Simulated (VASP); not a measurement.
Input of a VASP 6.6.1 run:

Contents of POSCAR:

```
SiGe
1.0
    1.9627184944      1.1331760511      6.4105976080
   -1.9627184944      1.1331760511      6.4105976080
    0.0000000000     -2.2663521022      6.4105976080
Si Ge
2 2
Direct
    0.1861189418      0.1861189418      0.1861189418
    0.8138810582      0.8138810582      0.8138810582
    0.6889769731      0.6889769731      0.6889769731
    0.3110230269      0.3110230269      0.3110230269
```

INCAR.step1

```
ALGO = Normal ; EDIFF = 1E-5
ENCUT = 550 ; GGA = PE
GGA_COMPAT = False ; ISMEAR = 0
LASPH = True ; LCHARG = False
LREAL = False ; LWAVE = True
NBANDS = 26 ; NELM = 120
PREC = Accurate ; SIGMA = 0.01
```

INCAR.step2

```
ALGO = Normal ; EDIFF = 1E-6
ENCUT = 550 ; GGA_COMPAT = False
ISIF = 2 ; ISMEAR = 0
ISTART = 1 ; LASPH = True
LCHARG = True ; LELF = True
LMIXTAU = True ; LREAL = False
LVHAR = True ; LWAVE = False
METAGGA = R2SCAN ; NBANDS = 26
NELM = 120 ; PREC = Accurate
SIGMA = 0.01
```

KPOINTS

```
k-points
0
Gamma
  4 4 4
```

Potentials or basis: VASP PAW PBE potentials, release 64 (Si, Ge_d).

The run is started by

```sh
$ cat potpaw_PBE.64/Si/POTCAR potpaw_PBE.64/Ge_d/POTCAR > POTCAR
$ cp INCAR.step1 INCAR
$ mpirun -np 1 vasp_std > vasp.out
$ cp INCAR.step2 INCAR
$ mpirun -np 1 vasp_std > vasp.out
```

(1) What does it give for the pressure?

(2) What does it give for the largest force?

(3) Predict the band gap on the k mesh.

Results:

(1) 0.1 GPa.

(2) 0.025 eV/Å.

(3) 0.77 eV (least direct gap 0.80 eV).

Caveat: the k points lie up to 0.47 Å⁻¹ apart; semilocal functionals underestimate gaps, and a narrow one can read as zero; the PAW data sets were made with another functional, which shifts forces and pressure a little.

Run time: the r2SCAN single point behind this (4 atoms in its input) took 6.5 min (wall time) on one MPI rank of Intel Xeon (Emerald Rapids). The host was shared with other jobs.
